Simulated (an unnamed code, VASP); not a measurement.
# Two plane-wave programs on CsZn4Mo

```
CELL_PARAMETERS angstrom
4.32033 0.00000 0.00000
0.00000 4.32033 0.00000
0.00000 0.00000 8.82619
ATOMIC_POSITIONS crystal
Cs 0.00000 0.00000 0.00000
Zn 0.50000 0.00000 0.65537
Zn 0.00000 0.50000 0.34463
Zn 0.50000 0.00000 0.34463
Zn 0.00000 0.50000 0.65537
Mo 0.50000 0.50000 0.50000
```

Change from the starting cell: species swapped into the KCeF4 type (P4/mmm, No. 123).

Alike in both runs: functional PBE; k mesh 4 × 4 × 4; occupations gaussian, width 0.1 eV; no spin polarisation.

The unnamed code relaxed the structure, and its values are those at the end. VASP's run is a single point on that final structure, the one shown.

```csv
,VASP,unnamed code
version,VASP 6.6.1,unnamed code
potentials or method,"VASP PAW PBE potentials, release 64 (Cs_sv, Zn, Mo_sv)","scalar-relativistic, plane waves, PAW"
plane-wave cutoff (eV),520,420
valence electrons in the cell,71,71
```

The unnamed code gave:

| Quantity | Value |
| --- | --- |
| gap on the k mesh at the Fermi level (eV) | none |
| pressure (GPa) | 0.0 |
| rms of the force components (eV/Å) | 0.005 |

Question: Estimate VASP's values.

Answer: gap on the k mesh at the Fermi level (eV): none; pressure (GPa): 0.2; rms of the force components (eV/Å): 0.016.

A gap of «none» marks a metal or a gap that the smearing closes. With one functional, cell and mesh, what is left measures potentials, basis and numerics.

The k mesh is coarse, so the values compare programs but aren't converged. Neither program's run includes spin-orbit coupling.

Cost of the runs:

|  | unnamed code | VASP |
| --- | --- | --- |
| wall time | 186 s | not given |
| run on | 1 thread | 1 core |
| processor | Arm Neoverse N1 | virtual AMD Turin |
| launch command | `dft run input.yaml --threads 1 --pin off --max-ram 2560MiB --backend cpu --events-out ev --progress --plain --runs-dir out` | `mpirun -np 1 vasp_std > vasp.out` |

Each time is that of a single run on a shared host, so it is rough. The unnamed code's time covers its whole relaxation, of 12 steps. The unnamed code was a development build. These times show the scale of the cost.
